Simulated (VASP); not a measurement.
# SbPt (Fm-3m) in VASP: further runs

SbPt is run at these levels: PBE; tasks: single point.

Everything below comes from runs of VASP 6.6.1. Logs are shortened: lines on timing, memory, paths and dates and some standing lists are left out, and cuts for length are marked.

## 1. The cell of the first run

The structure is cubic, space group Fm-3m (No. 225). Conventional cell: a = 5.437 Å, b = 5.437 Å, c = 5.437 Å, α = 90.00°, β = 90.00°, γ = 90.00°. Within 3.6 Å of Pt (site symmetry m-3m) lie 6 Sb at 2.72 Å. Within 3.6 Å of Sb (site symmetry m-3m) lie 6 Pt at 2.72 Å.

## 2. Single point, PBE

Contents of INCAR:

```
PREC = Accurate
ENCUT = 500
EDIFF = 1E-6
ISMEAR = 0
SIGMA = 0.05
LREAL = False
LASPH = True
NELM = 120
ALGO = Normal
ISIF = 2
LWAVE = False
LCHARG = True
GGA = PE
LELF = True
LVHAR = True
NBANDS = 14
GGA_COMPAT = False
```

Contents of KPOINTS:

```
Automatic mesh
0
Gamma
  12 12 12
```

Contents of POSCAR:

```
SbPt
1.0
    0.0000000000      2.7184831508      2.7184831508
    2.7184831508      0.0000000000      2.7184831508
    2.7184831508      2.7184831508      0.0000000000
Pt Sb
1 1
Direct
    0.5000000000      0.5000000000      0.5000000000
    0.0000000000      0.0000000000      0.0000000000
```

Potentials or basis: VASP PAW PBE potentials, release 64 (Pt, Sb).

The run is started by

```bash
> cat potpaw_PBE.64/Pt/POTCAR potpaw_PBE.64/Sb/POTCAR > POTCAR
> mpirun -np 1 vasp_std > vasp.out
```

OUTCAR:

```text
PREC = Accurate
   ENCUT = 500
   EDIFF = 1E-6
   ISMEAR = 0
   LREAL = False
   LASPH = True
   NELM = 120
   ISIF = 2
   GGA = PE

 ion  position               nearest neighbor table
   1  0.500  0.500  0.500-   2 2.72   2 2.72   2 2.72   2 2.72   2 2.72   2 2.72
   2  0.000  0.000  0.000-   1 2.72   1 2.72   1 2.72   1 2.72   1 2.72   1 2.72

  LATTYP: Found a face centered cubic cell.
 ALAT       =     5.4369663016

  Lattice vectors:

 A1 = (   0.0000000000,   2.7184831508,   2.7184831508)
 A2 = (   2.7184831508,   0.0000000000,   2.7184831508)
 A3 = (   2.7184831508,   2.7184831508,   0.0000000000)

Analysis of symmetry for initial positions (statically):
=====================================================================
 Subroutine PRICEL returns:
 Original cell was already a primitive cell.

 Routine SETGRP: Setting up the symmetry group for a
 face centered cubic supercell.

 Subroutine GETGRP returns: Found 48 space group operations
 (whereof 48 operations were pure point group operations)
 out of a pool of 48 trial point group operations.

The static configuration has the point symmetry O_h .

Analysis of symmetry for dynamics (positions and initial velocities):
=====================================================================
 Subroutine PRICEL returns:
 Original cell was already a primitive cell.

 Routine SETGRP: Setting up the symmetry group for a
 face centered cubic supercell.

 Subroutine GETGRP returns: Found 48 space group operations
 (whereof 48 operations were pure point group operations)
 out of a pool of 48 trial point group operations.

The dynamic configuration has the point symmetry O_h .

 Subroutine INISYM returns: Found 48 space group operations
 (whereof 48 operations are pure point group operations),
 and found     1 'primitive' translations

----------------------------------------------------------------------------------------

                                     Primitive cell

  volume of cell :      40.1800

  direct lattice vectors                    reciprocal lattice vectors
     0.000000000  2.718483151  2.718483151    -0.183926099  0.183926099  0.183926099
     2.718483151  0.000000000  2.718483151     0.183926099 -0.183926099  0.183926099
     2.718483151  2.718483151  0.000000000     0.183926099  0.183926099 -0.183926099

  length of vectors
     3.844515741  3.844515741  3.844515741     0.318569348  0.318569348  0.318569348

  position of ions in fractional coordinates (direct lattice)
     0.500000000  0.500000000  0.500000000
     0.000000000  0.000000000  0.000000000

  ion indices of the primitive-cell ions
   primitive index   ion index
                 1           1
                 2           2

----------------------------------------------------------------------------------------

 KPOINTS: Automatic mesh

Automatic generation of k-mesh.
 Grid dimensions read from file:
 generate k-points for:   12   12   12

 Generating k-lattice:

  Cartesian coordinates                     Fractional coordinates (reciprocal lattice)
    -0.015327175  0.015327175  0.015327175     0.083333333  0.000000000  0.000000000
     0.015327175 -0.015327175  0.015327175     0.000000000  0.083333333  0.000000000
     0.015327175  0.015327175 -0.015327175     0.000000000  0.000000000  0.083333333

  Length of vectors
     0.026547446  0.026547446  0.026547446

  Shift w.r.t. Gamma in fractional coordinates (k-lattice)
     0.000000000  0.000000000  0.000000000

 Subroutine IBZKPT returns following result:
 ===========================================

 Found     72 irreducible k-points:

 Following reciprocal coordinates:
            Coordinates               Weight
  0.000000  0.000000  0.000000      1.000000
  0.083333  0.000000  0.000000      8.000000
  0.166667  0.000000  0.000000      8.000000
  0.250000  0.000000  0.000000      8.000000
  0.333333  0.000000  0.000000      8.000000
  0.416667  0.000000  0.000000      8.000000
[... 16 lines left out ...]
  0.500000  0.166667  0.000000     24.000000
 -0.416667  0.166667  0.000000     24.000000
 [... further k-points ...]
   k-points           NKPTS =     72   k-points in BZ     NKDIM =     72   number of bands    NBANDS=     14
   number of dos      NEDOS =    301   number of ions     NIONS =      2
   total plane-waves  NPLWV =  21952
   dimension x,y,z NGX =    28 NGY =   28 NGZ =   28
   dimension x,y,z NGXF=    56 NGYF=   56 NGZF=   56
   ions per type =               1   1
   NGX,Y,Z   is equivalent  to a cutoff of  12.11, 12.11, 12.11 a.u.
   NGXF,Y,Z  is equivalent  to a cutoff of  24.22, 24.22, 24.22 a.u.
 SYSTEM =  unknown system
   PREC   = accura    normal or accurate (medium, high low for compatibility)
   ISTART =      0    job   : 0-new  1-cont  2-samecut
   ICHARG =      2    charge: 1-file 2-atom 10-const
   ISPIN  =      1    spin polarized calculation?
   LNONCOLLINEAR =      F non collinear calculations
   LSORBIT =      F    spin-orbit coupling
   LASPH  =      T    aspherical Exc in radial PAW
   ENCUT  =  500.0 eV  36.75 Ry    6.06 a.u.   7.01  7.01  7.01*2*pi/ulx,y,z
   NELM   =    120;   NELMIN=  2; NELMDL= -5     # of ELM steps
   EDIFF  = 0.1E-05   stopping-criterion for ELM
   LREAL  =      F    real-space projection
   EDIFFG = 0.1E-04   stopping-criterion for IOM
   NSW    =      0    number of steps for IOM
   IBRION =     -1    ionic relax: 0-MD 1-quasi-New 2-CG
   NFREE  =      0    steps in history (QN), initial steepest desc. (CG)
   ISIF   =      2    stress and relaxation
   ISYM   =      2    0-nonsym 1-usesym 2-fastsym
   POTIM  = 0.5000    time-step for ionic-motion
   TEBEG  =    0.0;   TEEND  =   0.0 temperature during run
   PSTRESS=    0.0 pullay stress
   NELECT =      15.0000    total number of electrons
   NUPDOWN=      -1.0000    fix difference up-down
   EMIN   =  10.00;   EMAX   =-10.00  energy-range for DOS
   EFERMI =   0.00;   METHOD = LEGACY
   ISMEAR =     0;   SIGMA  =   0.05  broadening in eV -4-tet -1-fermi 0-gaus
   EFERMI_NEDOS =   21; number of points for ismear=-14 and -15
   IALGO  =     38    algorithm
   IMIX   =      4    mixing-type and parameters
     AMIX     =   0.40;   BMIX     =  1.00
     AMIX_MAG =   1.60;   BMIX_MAG =  1.00
  volume/ion in A,a.u.               =      20.09       135.57
  Fermi-wavevector in a.u.,A,eV,Ry     =   1.178787  2.227584 18.905817  1.389538
  Thomas-Fermi vector in A             =   2.315109
   LORBIT       =      0    0 simple, 1 ext, 2 COOP (PROOUT), +10 PAW based schemes
   GGA     = PE    functional components
   LHFCALC =     F    Hartree Fock is set to
   AEXX    =    0.0000 exact exchange contribution
   IVDW    =     0    specifies the selected vdW correction
   LEPSILON=     F    determine dielectric tensor
   LRPA    =     F    only Hartree local field effects (RPA)
 non-spin polarized calculation
 Gauss-broadening in eV      SIGMA  =   0.05
  energy-cutoff  :      500.00
  volume of cell :       40.18
 maximum number of plane-waves:      1036
   NGX = 13   NGY = 13   NGZ = 13

 number of electron      15.0000000 magnetization

 Free energy of the ion-electron system (eV)
  ---------------------------------------------------
  ext. energy  EPLUGINS =         0.00000000
  ---------------------------------------------------
  free energy    TOTEN  =       -10.75181271 eV

  energy without entropy =      -10.75086411  energy(sigma->0) =      -10.75133841

 E-fermi :   9.9537     XC(G=0): -11.5487

 val. band max:        9.9336299748   @ k =  -0.3333   0.3333   0.1667
 cond. band min:       9.9721069701   @ k =  -0.2500   0.4167   0.1667
 fundamental gap:      0.0384769953
 Fermi energy:         9.9537049330

 k-point     1 :       0.0000    0.0000    0.0000
  band No.  band energies     occupation
      1      -2.6960      2.00000
      2       6.4289      2.00000
      3       6.4289      2.00000
      4       6.4289      2.00000
      5       6.5324      2.00000
      6       6.5324      2.00000
      7      11.2603      0.00000
      8      11.2603      0.00000
      9      11.2603      0.00000
     10      15.2139      0.00000
     11      17.7725      0.00000
     12      20.6309      0.00000
     13      20.6309      0.00000
     14      20.6309      0.00000

 k-point     2 :       0.0833    0.0000    0.0000
  band No.  band energies     occupation
      1      -2.5847      2.00000
      2       6.3311      2.00000
      3       6.3559      2.00000
      4       6.3559      2.00000
      5       6.4990      2.00000
      6       6.4990      2.00000
      7      10.5991      0.00000
      8      11.4990      0.00000
      9      11.4990      0.00000
     10      15.8925      0.00000
     11      17.7032      0.00000
     12      19.7951      0.00000
     13      20.0683      0.00000
     14      20.0683      0.00000

 k-point     3 :       0.1667    0.0000    0.0000
  band No.  band energies     occupation
      1      -2.2548      2.00000
      2       5.9881      2.00000
      3       6.0025      2.00000
      4       6.0025      2.00000
      5       6.6201      2.00000
      6       6.6201      2.00000
      7       9.4223      2.00000
      8      12.1074      0.00000
      9      12.1074      0.00000
     10      16.5664      0.00000
     11      17.8653      0.00000
     12      19.0604      0.00000
     13      19.0604      0.00000
     14      19.3019      0.00000

 k-point     4 :       0.2500    0.0000    0.0000
  band No.  band energies     occupation
      1      -1.7203      2.00000
      2       5.2773      2.00000
      3       5.5956      2.00000
      4       5.5956      2.00000
      5       6.8056      2.00000
      6       6.8056      2.00000
      7       8.4897      2.00000
      8      12.8899      0.00000
      9      12.8899      0.00000
     10      15.8009      0.00000
     11      17.9758      0.00000
     12      17.9758      0.00000
     13      18.9015      0.00000
     14      19.6691      0.00000

 k-point     5 :       0.3333    0.0000    0.0000
  band No.  band energies     occupation
      1      -1.0149      2.00000
      2       4.2283      2.00000
      3       5.2507      2.00000
      4       5.2507      2.00000
      5       7.0059      2.00000
      6       7.0059      2.00000
      7       7.9912      2.00000
      8      13.6940      0.00000
      9      13.6940      0.00000
     10      14.9478      0.00000
     11      16.9686      0.00000
[... 276 lines left out ...]
 k-point    22 :       0.4167    0.1667    0.0000
  band No.  band energies     occupation
      1      -0.5770      2.00000
      2       3.8935      2.00000
      3       5.2271      2.00000
      4       5.5102      2.00000
      5       6.9311      2.00000
      6       7.2298      2.00000
      7       7.9775      2.00000
      8      11.6933      0.00000
      9      12.5166      0.00000
     10      14.3540      0.00000
     11      17.0424      0.00000
     12      18.8039      0.00000
     13      19.7646      0.00000
     14      21.4970      0.00000

 k-point    23 :       0.5000    0.1667    0.0000
  band No.  band energies     occupation
      1       0.0151      2.00000
      2       3.2584      2.00000
      3       5.0377      2.00000
      4       5.2384      2.00000
      5       7.1265      2.00000
      6       7.2867      2.00000
      7       7.6950      2.00000
      8      11.9482      0.00000
      9      12.3380      0.00000
     10      14.4577      0.00000
     11      17.2212      0.00000
     12      18.3463      0.00000
     13      20.2920      0.00000
     14      21.5940      0.00000

 k-point    24 :      -0.4167    0.1667    0.0000
  band No.  band energies     occupation
      1       0.1617      2.00000
      2       3.0663      2.00000
      3       5.0669      2.00000
      4       5.0917      2.00000
      5       7.2161      2.00000
      6       7.2630      2.00000
      7       7.6920      2.00000
      8      11.3933      0.00000
      9      13.1300      0.00000
     10      14.5257      0.00000
     11      17.4899      0.00000
     12      17.8373      0.00000
     13      20.4139      0.00000
     14      22.2154      0.00000

 [... further k-points ...]

------------------------ aborting loop because EDIFF is reached ----------------------------------------

  FORCE on cell =-STRESS in cart. coord.  units (eV):
  Direction    XX          YY          ZZ          XY          YZ          ZX
  --------------------------------------------------------------------------------------
  -------------------------------------------------------------------------------------
  Total        2.0519740      2.0519740      2.0519740     -0.0000000     -0.0000000     -0.0000000
  in kB       81.8224537     81.8224537     81.8224537     -0.0000000     -0.0000000     -0.0000000
  external PRESSURE =      81.8224537 kB  Pullay stress =       0.0000000 kB

 VOLUME and BASIS-vectors are now :
 -----------------------------------------------------------------------------
  energy-cutoff  :      500.00
  volume of cell :       40.18
      direct lattice vectors                 reciprocal lattice vectors
     0.000000000  2.718483151  2.718483151    -0.183926099  0.183926099  0.183926099
     2.718483151  0.000000000  2.718483151     0.183926099 -0.183926099  0.183926099
     2.718483151  2.718483151  0.000000000     0.183926099  0.183926099 -0.183926099

 POSITION                                       TOTAL-FORCE (eV/Angst)
 -----------------------------------------------------------------------------------
      2.71848      2.71848      2.71848         0.000000     -0.000000     -0.000000
      0.00000      0.00000      0.00000        -0.000000      0.000000      0.000000
 -----------------------------------------------------------------------------------
    total drift:                                0.000000      0.000000      0.000000

  FREE ENERGIE OF THE ION-ELECTRON SYSTEM (eV)
  ---------------------------------------------------
  free  energy   TOTEN  =       -10.7518127058 eV

  energy  without entropy=      -10.7508641061  energy(sigma->0) =      -10.75133841
```

Wall time 60 s (1 thread of Intel Xeon 8259CL, shared host); peak memory 0.18 GiB.

What came out:

```
Free energy            : -10.7518 eV
Pressure               : 8.2 GPa
Band gap on the k mesh : zero (an odd number of electrons rules out a gap without spin polarisation)
```

Caveat: the cell stands under pressure; spin-orbit coupling is left out, which moves the levels of the heavy elements; an odd number of electrons without spin polarisation forces a metal; a magnetic or distorted state may lie lower.

## 3. Single point, PBE (20.19 Å³/atom)

This run uses another cell than the first one, of 20.19 Å³/atom.

Contents of INCAR:

```
SYSTEM = SbPt
ALGO = Normal ; EDIFF = 1E-6
ENCUT = 500 ; GGA = PE
GGA_COMPAT = .FALSE. ; ISIF = 2
ISMEAR = 0 ; LASPH = .TRUE.
LCHARG = .FALSE. ; LREAL = .FALSE.
LWAVE = .FALSE. ; NBANDS = 14
NELM = 120 ; PREC = Accurate
SIGMA = 0.05
```

Contents of KPOINTS:

```
k-points
0
G
  12 12 12
  0 0 0
```

Contents of POSCAR:

```
SbPt
1.0
    0.0000000000      2.7228305933      2.7228305933
    2.7228305933      0.0000000000      2.7228305933
    2.7228305933      2.7228305933      0.0000000000
Pt Sb
1 1
Direct
    0.5000000000      0.5000000000      0.5000000000
    0.0000000000      0.0000000000      0.0000000000
```

Potentials or basis: VASP PAW PBE potentials, release 64 (Pt, Sb).

The run is started by

```bash
> cat potpaw_PBE.64/Pt/POTCAR potpaw_PBE.64/Sb/POTCAR > POTCAR
> mpirun -np 1 vasp_std > vasp.out
```

It took 57 s on 1 thread of Intel Xeon 8259CL, shared host; peak memory 0.19 GiB.

It converged, with:

- Free energy: -10.7613 eV
- Pressure: 7.4 GPa
- Band gap on the k mesh: zero (an odd number of electrons rules out a gap without spin polarisation)

Levels at points of the mesh, in eV from the Fermi level:
| k point | band 3 | band 4 | band 5 | band 6 | band 7 | band 8 | band 9 | band 10 | band 11 | band 12 |
| --- | --- | --- | --- | --- | --- | --- | --- | --- | --- | --- |
| (0.00, 0.00, 0.00) | -3.50 | -3.50 | -3.40 | -3.40 | 1.30 | 1.30 | 1.30 | 5.20 | 7.84 | 10.65 |
| (0.50, 0.00, 0.00) | -4.97 | -4.97 | -2.71 | -2.71 | -2.21 | 4.22 | 4.90 | 4.90 | 5.66 | 5.66 |
| (0.50, 0.50, 0.00) | -4.29 | -2.99 | -2.36 | -2.36 | -1.66 | -1.57 | -1.57 | 1.22 | 7.45 | 13.67 |

Caveat: the cell stands under pressure; spin-orbit coupling is left out, which moves the levels of the heavy elements; an odd number of electrons without spin polarisation forces a metal; a magnetic or distorted state may lie lower.

(Part 1 of 2 ends here.)

The gap in the log of VASP goes by the Fermi energy; the results here count the filled bands.